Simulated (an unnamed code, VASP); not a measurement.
Mg2C in VASP and in the unnamed code

The input POSCAR:

```
Mg2C
1.0
    0.0000000000      2.7109426128      2.7109426128
    2.7109426128      0.0000000000      2.7109426128
    2.7109426128      2.7109426128      0.0000000000
C Mg
1 2
Direct
    0.0000000000      0.0000000000      0.0000000000
    0.2500000000      0.2500000000      0.2500000000
    0.7500000000      0.7500000000      0.7500000000
```

Contents of INCAR.step1:

```
SYSTEM = Mg2C
  ALGO = Normal
  EDIFF = 1E-5
  ENCUT = 520
  GGA = PE
  ISIF = 2
  ISMEAR = 0
  LASPH = .TRUE.
  LREAL = .FALSE.
  LWAVE = .TRUE.
  NBANDS = 11
  NELM = 60
  PREC = Accurate
  SIGMA = 0.01
```

File INCAR.step2:

```
SYSTEM = Mg2C
  AEXX = 0.25
  ALGO = Normal
  EDIFF = 1E-6
  ENCUT = 520
  GGA = PE
  ISIF = 2
  ISMEAR = 0
  ISTART = 1
  LASPH = .TRUE.
  LCHARG = .TRUE.
  LELF = .TRUE.
  LHFCALC = .TRUE.
  LREAL = .FALSE.
  LVHAR = .TRUE.
  LWAVE = .FALSE.
  NBANDS = 11
  NELM = 60
  PREC = Accurate
  PRECFOCK = Normal
  SIGMA = 0.01
```

File KPOINTS:

```
k-points
0
G
  6 6 6
  0 0 0
```

Input for the unnamed code:

```yaml
crystal:
  lattice:
    - [0.0, 2.7109426128, 2.7109426128]
    - [2.7109426128, 0.0, 2.7109426128]
    - [2.7109426128, 2.7109426128, 0.0]
  atoms:
    - { symbol: C, position: [0.0, 0.0, 0.0] }
    - { symbol: Mg, position: [0.25, 0.25, 0.25] }
    - { symbol: Mg, position: [0.75, 0.75, 0.75] }
kpoints:
  mp_grid: { grid: [6, 6, 6] }
  band_path:
    path:
      - [0.0, 0.0, 0.0]
      - [0.5, 0.0, 0.5]
      - [0.625, 0.25, 0.625]
      - [0.375, 0.375, 0.75]
      - [0.5, 0.5, 0.5]
      - [0.5, 0.25, 0.75]
      - [0.0375, 0.0375, 0.075]
    npoints: 1
hamiltonian:
  xc: pbe0
scf:
  occupations: { method: fixed }
  n_extra_bands: 4
output:
  forces: true
  stress: true
  eigenvalues: true
```

Alike in both runs: task single point; functional PBE0; k mesh 6 × 6 × 6; no spin polarisation.

```csv
,VASP,unnamed code
version,VASP 6.6.1,unnamed code
potentials or method,"VASP PAW PBE potentials, release 64 (C, Mg)","plane waves, PAW"
plane-wave cutoff (eV),520,420
occupations,"gaussian, width 0.01 eV",fixed
valence electrons in the cell,8,24
```

```csv
,VASP,unnamed code,unnamed code less VASP
gap on the k mesh at the Fermi level (eV),2.07,2.05,-0.016
pressure (GPa),-0.7,-0.5,+0.19
```

VASP's potentials hold 8 valence electrons a cell and the unnamed code's 24, so a difference there can come from the potentials and not from the codes. The unnamed code's warnings: stress exchange threshold loose, stress scf threshold loose.
